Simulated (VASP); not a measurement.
A run of VASP 6.6.1:

File INCAR:

```
PREC = Accurate ; ENCUT = 500
EDIFF = 1E-6 ; ISMEAR = 0
SIGMA = 0.01 ; LREAL = F
LASPH = T ; NELM = 120
ALGO = Normal ; ISIF = 2
LWAVE = F ; LCHARG = F
GGA = PS ; NBANDS = 17
GGA_COMPAT = F
```

KPOINTS

```
regular mesh
0
Gamma
  8 8 8
```

Contents of POSCAR:

```
SnTe
1.0
    0.0000000000      3.1443227307      3.1443227307
    3.1443227307      0.0000000000      3.1443227307
    3.1443227307      3.1443227307      0.0000000000
Sn Te
1 1
Direct
    0.0000000000      0.0000000000      0.0000000000
    0.5000000000      0.5000000000      0.5000000000
```

Potentials or basis: VASP PAW PBE potentials, release 64 (Sn_d, Te).

The run is started by

```sh
$ cat potpaw_PBE.64/Sn_d/POTCAR potpaw_PBE.64/Te/POTCAR > POTCAR
$ mpirun -np 1 vasp_std > vasp.out
```

Hardware: 1 thread of Intel Xeon 8481C (shared host).

Estimate the wall time of this run.

Wall time 35 s on 1 thread of Intel Xeon 8481C, on a shared host, peak memory 0.18 GiB. Counts: scf iterations 12, k points 29.
